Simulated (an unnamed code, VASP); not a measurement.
## SnO2 in VASP and in the unnamed code

```
Sn O
1.0
     3.21567    1.85657    4.11087
    -3.21567    1.85657    4.11087
     0.00000   -3.71313    4.11087
Sn O
4 8
Direct
  0.86479 0.86479 0.86479
  0.36479 0.36479 0.86479
  0.36479 0.86479 0.36479
  0.86479 0.36479 0.36479
  0.11905 0.61906 0.61906
  0.61906 0.11905 0.61906
  0.61906 0.61906 0.11905
  0.61052 0.61052 0.61052
  0.11905 0.11905 0.11905
  0.11052 0.11052 0.61052
  0.11052 0.61052 0.11052
  0.61052 0.11052 0.11052
```

Alike in both runs: functional PBEsol; dispersion D3(BJ); k mesh 6 × 6 × 6; occupations gaussian, width 0.02 eV; no spin polarisation.

The unnamed code relaxed the structure, and its values are those at the end. VASP's run is a single point on that final structure, the one shown.

|  | VASP | unnamed code |
| --- | --- | --- |
| version | VASP 6.6.1 | unnamed code |
| potentials or method | VASP PAW PBE potentials, release 64 (Sn_d, O) | scalar-relativistic, plane waves, PAW |
| plane-wave cutoff (eV) | 520 | 420 |
| valence electrons in the cell | 104 | 104 |

The unnamed code gave:

| Quantity | Value |
| --- | --- |
| gap on the k mesh at the Fermi level (eV) | 1.52 |
| least direct gap on the mesh (eV) | 1.52 |
| pressure (GPa) | 0.0 |
| rms of the force components (eV/Å) | 0.000 |

Problem. Estimate VASP's values.

Solution. gap on the k mesh at the Fermi level (eV): 1.50; least direct gap on the mesh (eV): 1.50; pressure (GPa): 0.7; rms of the force components (eV/Å): 0.024.

VASP's potentials were made for PBE, not for PBEsol.

Run times:

- unnamed code: 260 s of wall time on 4 threads of an Arm Neoverse N1, started by `dft run input.yaml --threads 4 --pin off --max-ram 8192MiB --backend cpu --events-out ev --progress --plain --runs-dir out`.

Each run was timed once on a host shared with other jobs, which can slow it. The unnamed code's time covers its whole relaxation, of 13 steps. The unnamed code was a development build.
